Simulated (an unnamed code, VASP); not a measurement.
# CeO2 in VASP and in the unnamed code

File POSCAR:

```
CeO2
1.0
    0.0000000000      2.6859551894      2.6859551894
    2.6859551894      0.0000000000      2.6859551894
    2.6859551894      2.6859551894      0.0000000000
Ce O
1 2
Direct
    0.0000000000      0.0000000000      0.0000000000
    0.2500000000      0.2500000000      0.2500000000
    0.7500000000      0.7500000000      0.7500000000
```

INCAR.step1

```
SYSTEM = CeO2
PREC     = Accurate       ! precision mode
ENCUT    = 520            ! plane-wave cutoff, eV
ISMEAR   = -1             ! smearing method
SIGMA    = 0.1            ! smearing width, eV
LREAL    = .False.        ! projectors in reciprocal space
LASPH    = .True.         ! aspherical terms in the spheres
NELM     = 100            ! most SCF steps
NBANDS   = 19             ! bands
GGA      = PE             ! functional
ALGO     = Normal         ! electronic algorithm
EDIFF    = 1E-4           ! SCF threshold, eV
LWAVE    = .True.         ! write WAVECAR
LCHARG   = .False.        ! write CHGCAR
```

INCAR.step2

```
SYSTEM = CeO2
PREC     = Accurate       ! precision mode
ENCUT    = 520            ! plane-wave cutoff, eV
EDIFF    = 1E-6           ! SCF threshold, eV
ISMEAR   = -1             ! smearing method
SIGMA    = 0.1            ! smearing width, eV
LREAL    = .False.        ! projectors in reciprocal space
LASPH    = .True.         ! aspherical terms in the spheres
NELM     = 100            ! most SCF steps
ALGO     = Normal         ! electronic algorithm
ISIF     = 2              ! what is computed and relaxed
LWAVE    = .False.        ! write WAVECAR
LCHARG   = .False.        ! write CHGCAR
METAGGA  = R2SCAN         ! meta-GGA
LMIXTAU  = .True.       
NBANDS   = 19             ! bands
ISTART   = 1
```

Contents of KPOINTS:

```
Automatic mesh
0
Gamma
  11 11 11
  0 0 0
```

Input for the unnamed code:

```yaml
crystal:
  lattice:
    - [0.0, 2.685955189351, 2.685955189351]
    - [2.685955189351, 0.0, 2.685955189351]
    - [2.685955189351, 2.685955189351, 0.0]
  atoms:
    - { symbol: Ce, position: [0, 0, 0] }
    - { symbol: O, position: [0.25, 0.25, 0.25] }
    - { symbol: O, position: [0.75, 0.75, 0.75] }
kpoints:
  mp_grid: { grid: [11, 11, 11] }
hamiltonian:
  xc: r2scan
  pseudopotentials:
    kind: paw
    paw:
      Ce: "pseudopotentials/pbe/paw/dft_paw_generated_hard_1/Ce.paw"
      O: "pseudopotentials/pbe/paw/dft_paw_generated_hard_1/O.paw"
scf:
  occupations: { method: fermi_dirac, width: 0.1 }
  convergence: { dr2_threshold: "1e-9 eV" }
  max_iter: 300
output:
  forces: true
  stress: true
basis:
  xc_grid: 2
```

Alike in both runs: task single point; functional r2SCAN; k mesh 11 × 11 × 11; occupations fermi-dirac, width 0.1 eV; no spin polarisation.

|  | VASP | unnamed code |
| --- | --- | --- |
| version | VASP 6.6.1 | unnamed-code development build |
| potentials or method | VASP PAW PBE potentials, release 64 (Ce, O), cutoff 520 eV | plane waves, PAW datasets (generated hard set |
| valence electrons in the cell | 24 | 34 |

```tsv
	VASP	unnamed code	unnamed code less VASP
gap on the k mesh at the Fermi level (eV)	2.29	2.35	+0.062
```

VASP's potentials were made for PBE, not for r2SCAN. VASP's potentials hold 24 valence electrons a cell and the unnamed code's 34, so a difference there can come from the potentials and not from the codes. The unnamed code's warnings: stress scf threshold loose.

Spin-orbit coupling is off throughout.

Launch command: `mpirun -np 1 vasp_std > vasp.out`.
